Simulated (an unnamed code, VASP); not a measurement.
One calculation of SiO2, two programs

```xyz
6
Lattice="-2.4908 2.4908 3.6689 2.4908 -2.4908 3.6689 2.4908 2.4908 -3.6689" Properties=species:S:1:pos:R:3 pbc="T T T"
Si    0.0000    0.0000    0.0000
Si    0.0000    2.4908    1.8344
O     1.2454    2.9709    2.7516
O     0.4801    1.2454    0.9172
O    -1.2454    2.0106    2.7516
O    -0.4801    3.7361    0.9172
```

Alike in both runs: functional PBEsol; k mesh 8 × 8 × 8; occupations gaussian, width 0.05 eV; no spin polarisation.

The unnamed code relaxed the structure, and its values are those at the end. VASP's run is a single point on that final structure, the one shown.

```csv
,VASP,unnamed code
version,VASP 6.6.1,unnamed code
potentials or method,"VASP PAW PBE potentials, release 64 (Si, O)","scalar-relativistic, plane waves, PAW"
plane-wave cutoff (eV),520,420
valence electrons in the cell,32,32
```

|  | VASP | unnamed code | unnamed code less VASP |
| --- | --- | --- | --- |
| gap on the k mesh at the Fermi level (eV) | 5.82 | 5.82 | +0.001 |
| least direct gap on the mesh (eV) | 5.82 | 5.82 | +0.001 |
| pressure (GPa) | 0.5 | 0.0 | -0.49 |
| rms of the force components (eV/Å) | 0.010 | 0.000 | -0.0103 |

VASP's potentials were made for PBE, not for PBEsol. With one functional, cell and mesh, what is left measures potentials, basis and numerics.

Time and hardware:

- unnamed code: 14 s of wall time on 8 threads of an Intel Xeon Platinum 8488C (Sapphire Rapids), started by `dft run input.yaml --threads 8 --pin off --max-ram 15360MiB --backend cpu --events-out ev --progress --plain --runs-dir out`.

Each time is that of a single run on a shared host, so it is rough. The unnamed code's time covers its whole relaxation, of 12 steps. The unnamed code was a development build. These times show the scale of the cost.
